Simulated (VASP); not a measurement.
Write the native input for VASP 6.6.1 that does the following.

```
Task                    : single point
Functional              : PBE
Potentials or basis     : VASP PAW PBE potentials, release 64 (Te, Se, Cr_pv, Cu)
Cutoff                  : 520 eV
k mesh                  : 6 × 5 × 3, shifted
Occupations             : fermi-dirac, width 0.1 eV
Spin                    : collinear spin, ferromagnetic start
Starting moments        : [0.0, 0.0, 3.0, 1.0] μB
Hubbard terms           : Cr d U = 3.52 eV, Cu d U = 6.0 eV
Dipole correction       : no
k mesh for the DOS      : 9 × 8 × 5
Occupations for the DOS : tetrahedron
Further INCAR settings  : ALGO = Normal; EDIFF = 1e-06; NBANDS = 30
```

The system is CrCuTeSe.

```
CELL_PARAMETERS angstrom
3.81348 -0.09373 -0.06811
-1.98791 3.50892 -0.02478
-2.05384 1.08114 6.56663
ATOMIC_POSITIONS crystal
Te 0.90078 0.99130 0.99824
Se 0.14665 0.79585 0.41709
Cr 0.68880 0.20969 0.21419
Cu 0.22837 0.71378 0.76033
```

These files were run (other wordings do the same):

POSCAR

```
CrCuTeSe
1.0
    3.8134830000     -0.0937280000     -0.0681060000
   -1.9879120000      3.5089220000     -0.0247820000
   -2.0538370000      1.0811440000      6.5666300000
Te Se Cr Cu
1 1 1 1
Direct
    0.9007850000      0.9912950000      0.9982430000
    0.1466480000      0.7958470000      0.4170890000
    0.6887990000      0.2096920000      0.2141910000
    0.2283660000      0.7137790000      0.7603260000
```

INCAR.step1

```
  PREC = Accurate
  ENCUT = 520
  EDIFF = 1E-6
  ISMEAR = -1
  SIGMA = 0.1
  LREAL = F
  LASPH = T
  NELM = 150
  ALGO = Normal
  ISIF = 2
  LWAVE = F
  LCHARG = T
  ISPIN = 2
  MAGMOM = 0 0 3 1
  LMAXMIX = 4
  LDAU = T
  LDAUTYPE = 2
  LDAUL = -1 -1 2 2
  LDAUU = 0 0 3.52 6
  LDAUJ = 0 0 0 0
  LDAUPRINT = 1
  GGA = PE
  NBANDS = 30
```

KPOINTS.step1

```
Automatic mesh
0
Gamma
  6 5 3
  0.5 0 0
```

INCAR.step2

```
  PREC = Accurate
  ENCUT = 520
  EDIFF = 1E-6
  ISMEAR = -5
  SIGMA = 0.1
  LREAL = F
  LASPH = T
  NELM = 150
  ALGO = Normal
  ISIF = 2
  LWAVE = F
  LCHARG = F
  ISPIN = 2
  MAGMOM = 0 0 3 1
  LORBIT = 10
  LMAXMIX = 4
  LDAU = T
  LDAUTYPE = 2
  LDAUL = -1 -1 2 2
  LDAUU = 0 0 3.52 6
  LDAUJ = 0 0 0 0
  LDAUPRINT = 1
  GGA = PE
  NBANDS = 30
  NEDOS = 1001
  ICHARG = 11
```

KPOINTS.step2

```
regular mesh
0
Gamma
  9 8 5
```

Potentials or basis: VASP PAW PBE potentials, release 64 (Te, Se, Cr_pv, Cu).

The run is started by

```console
$ cat potpaw_PBE.64/Te/POTCAR potpaw_PBE.64/Se/POTCAR potpaw_PBE.64/Cr_pv/POTCAR potpaw_PBE.64/Cu/POTCAR > POTCAR
$ cp INCAR.step1 INCAR
$ cp KPOINTS.step1 KPOINTS
$ mpirun -np 1 vasp_std > vasp.out
$ cp INCAR.step2 INCAR
$ cp KPOINTS.step2 KPOINTS
$ mpirun -np 1 vasp_std > vasp.out
```

It gave:

```
Net moment                                            : 3.33 μB per cell
Site moments                                          : Te -0.22; Se -0.21; Cr +3.66; Cu -0.05 μB
Valence electrons inside the program's atomic spheres : Te 3.53; Se 3.90; Cr 10.71; Cu 10.11
```

Caveat: an empty level that is flat over the whole mesh marks a ghost state of the potentials, not a band.

It took 6 min on 1 thread of Intel(R) Xeon(R) 6975P-C (Granite Rapids), on a shared host, peak memory 0.82 GiB.
